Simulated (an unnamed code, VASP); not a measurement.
## AlFe3: VASP beside the unnamed code

The input INCAR:

```
SYSTEM = AlFe3
PREC     = Accurate       ! precision mode
ENCUT    = 520            ! plane-wave cutoff, eV
EDIFF    = 1E-7           ! SCF threshold, eV
ISMEAR   = -1             ! smearing method
SIGMA    = 0.05           ! smearing width, eV
LREAL    = .False.        ! projectors in reciprocal space
LASPH    = .True.         ! aspherical terms in the spheres
NELM     = 150            ! most SCF steps
ALGO     = Normal         ! electronic algorithm
ISIF     = 2              ! what is computed and relaxed
LWAVE    = .False.        ! write WAVECAR
LCHARG   = .True.         ! write CHGCAR
ISPIN    = 2              ! spin polarisation
MAGMOM   = 3 3 3 0        ! initial moments
LORBIT   = 11             ! projections on sites
LMAXMIX  = 4              ! l up to which the mixer works
GGA      = PS             ! functional
LELF     = .True.         ! ELF
LVHAR    = .True.       
NBANDS   = 26             ! bands
```

File KPOINTS:

```
Automatic mesh
0
Gamma
  8 8 8
  0 0 0
```

Contents of POSCAR:

```
AlFe3
1.0
    0.0000000000      2.9437671557      2.9437671557
    2.9437671557      0.0000000000      2.9437671557
    2.9437671557      2.9437671557      0.0000000000
Fe Al
3 1
Direct
    0.7500000000      0.7500000000      0.7500000000
    0.2500000000      0.2500000000      0.2500000000
    0.5000000000      0.5000000000      0.5000000000
    0.0000000000      0.0000000000      0.0000000000
```

File input.yaml:

```yaml
crystal:
  lattice:
    - [0.0, 2.9437671557, 2.9437671557]
    - [2.9437671557, 0.0, 2.9437671557]
    - [2.9437671557, 2.9437671557, 0.0]
  atoms:
    - { symbol: Fe, position: [0.75, 0.75, 0.75], spin: 3.0 }
    - { symbol: Fe, position: [0.25, 0.25, 0.25], spin: 3.0 }
    - { symbol: Fe, position: [0.5, 0.5, 0.5], spin: 3.0 }
    - { symbol: Al, position: [0.0, 0.0, 0.0] }
hamiltonian:
  xc: pbesol
  pseudopotentials: { kind: paw }
magnetization:
  spin_polarized: true
kpoints:
  mp_grid: { grid: [8, 8, 8] }
scf:
  occupations: { method: fermi_dirac, width: 0.05 }
output:
  forces: true
  stress: true
  eigenvalues: true
```

Alike in both runs: task single point; functional PBEsol; k mesh 8 × 8 × 8; occupations fermi-dirac, width 0.05 eV; collinear spin.

|  | VASP | unnamed code |
| --- | --- | --- |
| version | VASP 6.6.1 | unnamed code |
| potentials or method | VASP PAW PBE potentials, release 64 (Fe, Al) | unnamed-code PAW |
| plane-wave cutoff (eV) | 520 | 420 |
| valence electrons in the cell | 27 | 51 |

VASP gave:

* gap on the k mesh at the Fermi level (eV): none
* pressure (GPa): -16.6
* net moment per atom (μB): 1.59
* size of the moment on the site where the two differ most (μB): 2.42

What did the unnamed code give for the same quantities?

gap on the k mesh at the Fermi level (eV): none; pressure (GPa): -16.8; net moment per atom (μB): 1.59; size of the moment on the site where the two differ most (μB): 2.46.

VASP's potentials were made for PBE, not for PBEsol. Site moments also hang on the region over which each program counts them. A gap of «none» marks a metal or a gap that the smearing closes. VASP's potentials hold 27 valence electrons a cell and the unnamed code's 51, so a difference there can come from the potentials and not from the codes.

How long it took:

|  | VASP | unnamed code |
| --- | --- | --- |
| wall time | not given | 4.4 s |
| run on | 1 core | 2 threads |
| processor | Intel Xeon 6975P-C (Granite Rapids) | AMD EPYC 7R13 (Zen 3) |
| launch command | `mpirun -np 1 vasp_std > vasp.out` | `dft run input.yaml --threads 2 --pin off --max-ram 5632MiB --backend cpu --events-out ev --progress --plain --runs-dir out` |

Each run was timed once on a host shared with other jobs, which can slow it. A time includes anything else that the run computed. The unnamed code was a development build.
